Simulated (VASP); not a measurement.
# WS2 (R3m) in VASP: notebook, part 2 of 2

VASP 6.6.1.

**3. Single point, PBEsol**

File INCAR:

```
  PREC = Accurate
  ENCUT = 520
  EDIFF = 1E-7
  ISMEAR = 0
  SIGMA = 0.02
  LREAL = False
  LASPH = True
  NELM = 60
  ALGO = Normal
  ISIF = 2
  LWAVE = False
  LCHARG = False
  GGA = PS
  NBANDS = 20
```

File KPOINTS:

```
Automatic mesh
0
Gamma
  12 12 12
```

File POSCAR:

```
WS2
1.0
    1.5738034015      0.9086358175      6.3704647731
   -1.5738034015      0.9086358175      6.3704647731
    0.0000000000     -1.8172716350      6.3704647731
W S
1 2
Direct
   -0.0006715136     -0.0006715136     -0.0006715136
    0.7479630310      0.7479630310      0.7479630310
    0.5840084826      0.5840084826      0.5840084826
```

Potentials or basis: VASP PAW PBE potentials, release 64 (W_sv, S).

The run is started by

```bash
> cat potpaw_PBE.64/W_sv/POTCAR potpaw_PBE.64/S/POTCAR > POTCAR
> mpirun -np 1 vasp_std > vasp.out
```

OUTCAR:

```text
PREC = Accurate
   ENCUT = 520
   EDIFF = 1E-7
   ISMEAR = 0
   LREAL = False
   LASPH = True
   NELM = 60
   ISIF = 2
   GGA = PS

 ion  position               nearest neighbor table
   1  0.999  0.999  0.999-   2 2.40   2 2.40   2 2.40   3 2.40   3 2.40   3 2.40
   2  0.748  0.748  0.748-   1 2.40   1 2.40   1 2.40
   3  0.584  0.584  0.584-   1 2.40   1 2.40   1 2.40

  LATTYP: Found a trigonal (rhomboedric) cell.
 ALAT       =     6.6245979214
 COS(alpha) =     0.8871213240

  Lattice vectors:

 A1 = (   1.5738034015,   0.9086358175,   6.3704647731)
 A2 = (  -1.5738034015,   0.9086358175,   6.3704647731)
 A3 = (   0.0000000000,  -1.8172716350,   6.3704647731)

Analysis of symmetry for initial positions (statically):
=====================================================================
 Subroutine PRICEL returns:
 Original cell was already a primitive cell.

 Routine SETGRP: Setting up the symmetry group for a
 trigonal (rhombohedral) supercell.

 Subroutine GETGRP returns: Found  6 space group operations
 (whereof  6 operations were pure point group operations)
 out of a pool of 12 trial point group operations.

The static configuration has the point symmetry C_3v.

Analysis of symmetry for dynamics (positions and initial velocities):
=====================================================================
 Subroutine PRICEL returns:
 Original cell was already a primitive cell.

 Routine SETGRP: Setting up the symmetry group for a
 trigonal (rhombohedral) supercell.

 Subroutine GETGRP returns: Found  6 space group operations
 (whereof  6 operations were pure point group operations)
 out of a pool of 12 trial point group operations.

The dynamic configuration has the point symmetry C_3v.

 Subroutine INISYM returns: Found  6 space group operations
 (whereof  6 operations are pure point group operations),
 and found     1 'primitive' translations

[... 115 lines left out ...]
     AMIX     =   0.40;   BMIX     =  1.00
     AMIX_MAG =   1.60;   BMIX_MAG =  1.00
  volume/ion in A,a.u.               =      18.22       122.95
  Fermi-wavevector in a.u.,A,eV,Ry     =   1.277944  2.414963 22.220219  1.633140
  Thomas-Fermi vector in A             =   2.410515
   LORBIT       =      0    0 simple, 1 ext, 2 COOP (PROOUT), +10 PAW based schemes
   GGA     = PS    functional components
   LHFCALC =     F    Hartree Fock is set to
   AEXX    =    0.0000 exact exchange contribution
   IVDW    =     0    specifies the selected vdW correction
   LEPSILON=     F    determine dielectric tensor
   LRPA    =     F    only Hartree local field effects (RPA)
 non-spin polarized calculation
 Gauss-broadening in eV      SIGMA  =   0.02
  energy-cutoff  :      520.00
  volume of cell :       54.66
 maximum number of plane-waves:      1486
 NGX is ok and might be reduce to    50
   NGX = 25   NGY = 25   NGZ = 25

 number of electron      26.0000000 magnetization

 Free energy of the ion-electron system (eV)
  ---------------------------------------------------
  ext. energy  EPLUGINS =         0.00000000
  ---------------------------------------------------
  free energy    TOTEN  =       -25.27355836 eV

  energy without entropy =      -25.27355836  energy(sigma->0) =      -25.27355836

 E-fermi :   7.0864     XC(G=0): -10.9080

 val. band max:        6.9149768389   @ k =   0.5000   0.5000   0.5000
 cond. band min:       8.0781315181   @ k =  -0.1667   0.1667   0.0000
 fundamental gap:      1.1631546792
 Fermi energy:         7.0864344630

 k-point     1 :       0.0000    0.0000    0.0000
  band No.  band energies     occupation
      1     -67.5088      2.00000
      2     -31.7869      2.00000
      3     -31.5931      2.00000
      4     -31.5931      2.00000
      5      -8.5746      2.00000
      6      -6.6629      2.00000
[... 541 lines left out ...]
     19      15.1551      0.00000
     20      15.4863      0.00000

 [... further k-points ...]

------------------------ aborting loop because EDIFF is reached ----------------------------------------

  FORCE on cell =-STRESS in cart. coord.  units (eV):
  Direction    XX          YY          ZZ          XY          YZ          ZX
  --------------------------------------------------------------------------------------
  -------------------------------------------------------------------------------------
  Total        0.0294578      0.0294578      0.0501021      0.0000000      0.0000000      0.0000000
  in kB        0.8634709      0.8634709      1.4686004      0.0000000      0.0000000      0.0000000
  external PRESSURE =       1.0651807 kB  Pullay stress =       0.0000000 kB

 VOLUME and BASIS-vectors are now :
 -----------------------------------------------------------------------------
  energy-cutoff  :      520.00
  volume of cell :       54.66
      direct lattice vectors                 reciprocal lattice vectors
     1.573803401  0.908635817  6.370464773     0.317701690  0.183425156  0.052324806
    -1.573803401  0.908635817  6.370464773    -0.317701690  0.183425156  0.052324806
     0.000000000 -1.817271635  6.370464773     0.000000000 -0.366850312  0.052324806

 POSITION                                       TOTAL-FORCE (eV/Angst)
 -----------------------------------------------------------------------------------
      0.00000      0.00000     19.09856         0.000000     -0.000000     -0.000139
      0.00000      0.00000     14.29462         0.000000      0.000000      0.020794
      0.00000      0.00000     11.16122         0.000000     -0.000000     -0.020656
 -----------------------------------------------------------------------------------
    total drift:                               -0.000000      0.000000      0.000177

  FREE ENERGIE OF THE ION-ELECTRON SYSTEM (eV)
  ---------------------------------------------------
  free  energy   TOTEN  =       -25.2735583595 eV

  energy  without entropy=      -25.2735583595  energy(sigma->0) =      -25.27355836
```

stdout:

```text
POSCAR found type information on POSCAR W S
 POSCAR found :  2 types and       3 ions
 scaLAPACK will be used
 -----------------------------------------------------------------------------
|                                                                             |
|                                                                             |
|     You enforced a specific xc type in the INCAR file but a different       |
|     I HOPE YOU KNOW WHAT YOU ARE DOING!                                     |
|                                                                             |
 -----------------------------------------------------------------------------

 LDA part: xc-table for (Slater+PW92), standard interpolation
 POSCAR, INCAR and KPOINTS ok, starting setup
 FFT: planning ... GRIDC
 FFT: planning ... GRID_SOFT
 FFT: planning ... GRID
 WAVECAR not read
 entering main loop
```

It took 13 min on 1 thread of Intel Xeon Platinum 8259CL at 2.50GHz (Skylake/Cascade Lake), shared host; peak memory 0.46 GiB.

Results:

```yaml
Free_energy: -25.2736 eV
Pressure: 0.1 GPa
Largest_force: 0.021 eV/Å
Band_gap_on_the_k_mesh: 1.16 eV (least direct gap 1.93 eV)
```

Forces in eV/Å, atoms in the order of the input:
```
W    0.000  0.000  0.000
S    0.000  0.000  0.021
S    0.000  0.000 -0.021
```

Caveat: the PAW data sets were made with another functional, which shifts forces and pressure a little; spin-orbit coupling is left out, which moves the levels of the heavy elements. A k mesh can miss the band edges.

**4. Single point, PBEsol**

File INCAR:

```
SYSTEM = WS2
PREC     = Accurate       ! precision mode
ENCUT    = 520            ! plane-wave cutoff, eV
EDIFF    = 1E-6           ! SCF threshold, eV
ISMEAR   = 0              ! smearing method
SIGMA    = 0.02           ! smearing width, eV
LREAL    = .FALSE.        ! projectors in reciprocal space
LASPH    = .TRUE.         ! aspherical terms in the spheres
NELM     = 80             ! most SCF steps
ALGO     = Normal         ! electronic algorithm
ISIF     = 2              ! what is computed and relaxed
LWAVE    = .FALSE.        ! write WAVECAR
LCHARG   = .FALSE.        ! write CHGCAR
GGA      = PS             ! functional
NBANDS   = 20             ! bands
```

File KPOINTS:

```
Automatic mesh
0
G
  12 12 12
  0 0 0
```

POSCAR is that of step 3.

Potentials or basis: VASP PAW PBE potentials, release 64 (W_sv, S).

The run is started by

```bash
> cat potpaw_PBE.64/W_sv/POTCAR potpaw_PBE.64/S/POTCAR > POTCAR
> mpirun -np 1 vasp_std > vasp.out
```

OUTCAR:

```text
SYSTEM = WS2
   PREC = Accurate
   ENCUT = 520
   EDIFF = 1E-6
   ISMEAR = 0
   LREAL = .FALSE.
   LASPH = .TRUE.
   NELM = 80
   ISIF = 2
   GGA = PS

 ion  position               nearest neighbor table
   1  0.999  0.999  0.999-   2 2.40   2 2.40   2 2.40   3 2.40   3 2.40   3 2.40
   2  0.748  0.748  0.748-   1 2.40   1 2.40   1 2.40
   3  0.584  0.584  0.584-   1 2.40   1 2.40   1 2.40

  LATTYP: Found a trigonal (rhomboedric) cell.
 ALAT       =     6.6245979214
 COS(alpha) =     0.8871213240

  Lattice vectors:

 A1 = (   1.5738034015,   0.9086358175,   6.3704647731)
 A2 = (  -1.5738034015,   0.9086358175,   6.3704647731)
 A3 = (   0.0000000000,  -1.8172716350,   6.3704647731)

Analysis of symmetry for initial positions (statically):
=====================================================================
 Subroutine PRICEL returns:
 Original cell was already a primitive cell.

 Routine SETGRP: Setting up the symmetry group for a
 trigonal (rhombohedral) supercell.

 Subroutine GETGRP returns: Found  6 space group operations
 (whereof  6 operations were pure point group operations)
 out of a pool of 12 trial point group operations.

The static configuration has the point symmetry C_3v.

Analysis of symmetry for dynamics (positions and initial velocities):
=====================================================================
 Subroutine PRICEL returns:
 Original cell was already a primitive cell.

 Routine SETGRP: Setting up the symmetry group for a
 trigonal (rhombohedral) supercell.

 Subroutine GETGRP returns: Found  6 space group operations
 (whereof  6 operations were pure point group operations)
 out of a pool of 12 trial point group operations.

[... 115 lines left out ...]
   EMIN   =  10.00;   EMAX   =-10.00  energy-range for DOS
   EFERMI =   0.00;   METHOD = LEGACY
   ISMEAR =     0;   SIGMA  =   0.02  broadening in eV -4-tet -1-fermi 0-gaus
   EFERMI_NEDOS =   21; number of points for ismear=-14 and -15
   IALGO  =     38    algorithm
   IMIX   =      4    mixing-type and parameters
     AMIX     =   0.40;   BMIX     =  1.00
     AMIX_MAG =   1.60;   BMIX_MAG =  1.00
  volume/ion in A,a.u.               =      18.22       122.95
  Fermi-wavevector in a.u.,A,eV,Ry     =   1.277944  2.414963 22.220219  1.633140
  Thomas-Fermi vector in A             =   2.410515
   LORBIT       =      0    0 simple, 1 ext, 2 COOP (PROOUT), +10 PAW based schemes
   GGA     = PS    functional components
   LHFCALC =     F    Hartree Fock is set to
   AEXX    =    0.0000 exact exchange contribution
   IVDW    =     0    specifies the selected vdW correction
   LEPSILON=     F    determine dielectric tensor
   LRPA    =     F    only Hartree local field effects (RPA)
 non-spin polarized calculation
 Gauss-broadening in eV      SIGMA  =   0.02
  energy-cutoff  :      520.00
  volume of cell :       54.66
 maximum number of plane-waves:      1486
 NGX is ok and might be reduce to    50
   NGX = 25   NGY = 25   NGZ = 25

 number of electron      26.0000000 magnetization

 Free energy of the ion-electron system (eV)
  ---------------------------------------------------
  ext. energy  EPLUGINS =         0.00000000
  ---------------------------------------------------
  free energy    TOTEN  =       -25.27355829 eV

  energy without entropy =      -25.27355829  energy(sigma->0) =      -25.27355829

 E-fermi :   7.0866     XC(G=0): -10.9082

 val. band max:        6.9149336250   @ k =   0.5000   0.5000   0.5000
 cond. band min:       8.0780554813   @ k =  -0.1667   0.1667   0.0000
 fundamental gap:      1.1631218564
 Fermi energy:         7.0866129168

 k-point     1 :       0.0000    0.0000    0.0000
  band No.  band energies     occupation
      1     -67.5084      2.00000
      2     -31.7867      2.00000
      3     -31.5928      2.00000
      4     -31.5928      2.00000
      5      -8.5747      2.00000
      6      -6.6630      2.00000
[... 541 lines left out ...]
     19      15.1550      0.00000
     20      15.4862      0.00000

 [... further k-points ...]

------------------------ aborting loop because EDIFF is reached ----------------------------------------

  FORCE on cell =-STRESS in cart. coord.  units (eV):
  Direction    XX          YY          ZZ          XY          YZ          ZX
  --------------------------------------------------------------------------------------
  -------------------------------------------------------------------------------------
  Total        0.0279348      0.0279348      0.0459408      0.0000000     -0.0000000      0.0000000
  in kB        0.8188300      0.8188300      1.3466252      0.0000000     -0.0000000      0.0000000
  external PRESSURE =       0.9947617 kB  Pullay stress =       0.0000000 kB

 VOLUME and BASIS-vectors are now :
 -----------------------------------------------------------------------------
  energy-cutoff  :      520.00
  volume of cell :       54.66
      direct lattice vectors                 reciprocal lattice vectors
     1.573803401  0.908635817  6.370464773     0.317701690  0.183425156  0.052324806
    -1.573803401  0.908635817  6.370464773    -0.317701690  0.183425156  0.052324806
     0.000000000 -1.817271635  6.370464773     0.000000000 -0.366850312  0.052324806

 POSITION                                       TOTAL-FORCE (eV/Angst)
 -----------------------------------------------------------------------------------
      0.00000      0.00000     19.09856         0.000000     -0.000000     -0.000158
      0.00000      0.00000     14.29462         0.000000     -0.000000      0.020158
      0.00000      0.00000     11.16122         0.000000      0.000000     -0.020000
 -----------------------------------------------------------------------------------
    total drift:                               -0.000000      0.000000      0.000165

  FREE ENERGIE OF THE ION-ELECTRON SYSTEM (eV)
  ---------------------------------------------------
  free  energy   TOTEN  =       -25.2735582850 eV

  energy  without entropy=      -25.2735582850  energy(sigma->0) =      -25.27355829
```

OSZICAR:

```text
N       E                     dE             d eps       ncg     rms          rms(c)
DAV:   1     0.198801172826E+03    0.19880E+03   -0.12966E+04  7560   0.129E+03
DAV:   2    -0.158665214648E+02   -0.21467E+03   -0.20751E+03  8860   0.342E+02
DAV:   3    -0.264052307226E+02   -0.10539E+02   -0.10427E+02  9656   0.712E+01
DAV:   4    -0.265565723680E+02   -0.15134E+00   -0.15123E+00  9172   0.923E+00
DAV:   5    -0.265592520357E+02   -0.26797E-02   -0.26795E-02  9484   0.129E+00    0.280E+01
DAV:   6    -0.254625141945E+02    0.10967E+01   -0.53139E+00  8352   0.159E+01    0.113E+01
DAV:   7    -0.253265595463E+02    0.13595E+00   -0.12557E+00  8004   0.629E+00    0.538E+00
DAV:   8    -0.252752315579E+02    0.51328E-01   -0.25919E-01  8812   0.340E+00    0.120E+00
DAV:   9    -0.252738921141E+02    0.13394E-02   -0.11991E-02  9504   0.739E-01    0.544E-01
DAV:  10    -0.252735905375E+02    0.30158E-03   -0.44452E-03  8940   0.468E-01    0.539E-02
DAV:  11    -0.252735429936E+02    0.47544E-04   -0.53518E-04  8516   0.157E-01    0.578E-02
DAV:  12    -0.252735572950E+02   -0.14301E-04   -0.83899E-05  8668   0.712E-02    0.192E-02
DAV:  13    -0.252735581851E+02   -0.89007E-06   -0.13418E-05  8864   0.267E-02    0.518E-03
DAV:  14    -0.252735582850E+02   -0.99953E-07   -0.11674E-06  5712   0.711E-03
   1 F= -.25273558E+02 E0= -.25273558E+02  d E =-.651872E-37
```

stdout:

```text
POSCAR found type information on POSCAR W S
 POSCAR found :  2 types and       3 ions
 scaLAPACK will be used
 -----------------------------------------------------------------------------
|                                                                             |
|                                                                             |
|     You enforced a specific xc type in the INCAR file but a different       |
|     I HOPE YOU KNOW WHAT YOU ARE DOING!                                     |
|                                                                             |
 -----------------------------------------------------------------------------

 LDA part: xc-table for (Slater+PW92), standard interpolation
 POSCAR, INCAR and KPOINTS ok, starting setup
 FFT: planning ... GRIDC
 FFT: planning ... GRID_SOFT
 FFT: planning ... GRID
 WAVECAR not read
 entering main loop
```

Run time: 13 min. Hardware: 1 thread of Intel Xeon Platinum 8259CL at 2.50GHz (Skylake/Cascade Lake), shared host; peak memory 0.46 GiB.

Results:

| Quantity | Value |
| --- | --- |
| Free energy | -25.2736 eV |
| Pressure | 0.1 GPa |
| Largest force | 0.020 eV/Å |
| Band gap on the k mesh | 1.16 eV (least direct gap 1.93 eV) |

Forces in eV/Å, atoms in the order of the input:
```
W    0.000  0.000  0.000
S    0.000  0.000  0.020
S    0.000  0.000 -0.020
```

Caveat: the PAW data sets were made with another functional, which shifts forces and pressure a little; spin-orbit coupling is left out, which moves the levels of the heavy elements. A hybrid or GW would open this gap; PBEsol tends to underestimate it.
